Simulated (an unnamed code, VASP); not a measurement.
## Two plane-wave programs on TaO3

INCAR

```
  ALGO = Normal
  DIPOL = 0.5 0.5 0.312
  EDIFF = 1E-6
  ENCUT = 520
  GGA = PE
  GGA_COMPAT = F
  IDIPOL = 3
  ISIF = 2
  ISMEAR = 0
  ISPIN = 2
  IVDW = 12
  LASPH = T
  LCHARG = F
  LDIPOL = T
  LMAXMIX = 4
  LORBIT = 11
  LREAL = F
  LWAVE = F
  MAGMOM = 0 0 0 2
  NBANDS = 26
  NELM = 200
  NELMDL = -8
  PREC = Accurate
  SIGMA = 0.1
```

The input KPOINTS:

```
k-points
0
Gamma
  9 9 1
```

POSCAR

```
TaO3
1.0
    3.0283507987      0.0000000000      0.0000000000
   -1.5141753994      2.6226287233      0.0000000000
    0.0000000000      0.0000000000     19.2525760668
Ta O
1 3
Direct
    0.0000000000      0.0000000000      0.2662650450
    0.3333333333      0.6666666667      0.3247656856
    0.6666666667      0.3333333333      0.2077644044
    1.1111111111     -0.1111111111      0.4478660953
```

Input for the unnamed code:

```yaml
crystal:
  lattice:
    - [3.0283507987, 0.0, 0.0]
    - [-1.5141753994, 2.6226287233, 0.0]
    - [0.0, 0.0, 19.2525760668]
  atoms:
    - { symbol: Ta, position: [0.0, 0.0, 0.266265045] }
    - { symbol: O, position: [0.3333333333, 0.6666666667, 0.3247656856] }
    - { symbol: O, position: [0.6666666667, 0.3333333333, 0.2077644044] }
    - { symbol: O, position: [1.1111111111, -0.1111111111, 0.4478660953], spin: 2.0 }
basis:
  ecutwfc: 420
kpoints:
  mp_grid: { grid: [9, 9, 1] }
hamiltonian:
  xc: pbe
  pseudopotentials: { kind: paw, paw: { folder: soft_1 } }
  dispersion: d3bj
scf:
  occupations: { method: gaussian, width: 0.1 }
output:
  forces: true
  eigenvalues: true
  populations: true
magnetization:
  spin_polarized: true
efield:
  axis: 3
  dipole_correction: true
  ramp_width: 0.04
```

Alike in both runs: task single point; functional PBE; dispersion D3(BJ); k mesh 9 × 9 × 1; occupations gaussian, width 0.1 eV; collinear spin.

```csv
,VASP,unnamed code
version,VASP 6.6.1,unnamed code
potentials or method,"VASP PAW PBE potentials, release 64 (Ta_pv, O)","scalar-relativistic, plane waves, PAW"
plane-wave cutoff (eV),520,420
valence electrons in the cell,29,31
```

```tsv
	VASP	unnamed code	unnamed code less VASP
gap on the k mesh at the Fermi level (eV)	none	none	-
rms of the force components (eV/Å)	0.232	0.256	+0.0235
net moment per atom (μB)	0.47	0.47	0.000
size of the moment on the site where the two differ most (μB)	1.55	1.84	+0.297
```

Site moments also hang on the region over which each program counts them. Atom by atom the forces differ by 0.039 eV/Å (rms over components). A gap of «none» marks a metal or a gap that the smearing closes. VASP's potentials hold 29 valence electrons a cell and the unnamed code's 31, so a difference there can come from the potentials and not from the codes.

Spin-orbit coupling is off throughout.

Cost of the runs:

- unnamed code: 28 s of wall time on 1 thread of an Arm Neoverse V1, started by `dft run input.yaml --threads 1 --pin off --max-ram 3072MiB --backend cpu --events-out ev --progress --plain --runs-dir out`.

Each run was timed once on a host shared with other jobs, which can slow it. A run may also have computed things that aren't shown. The unnamed code was a development build.
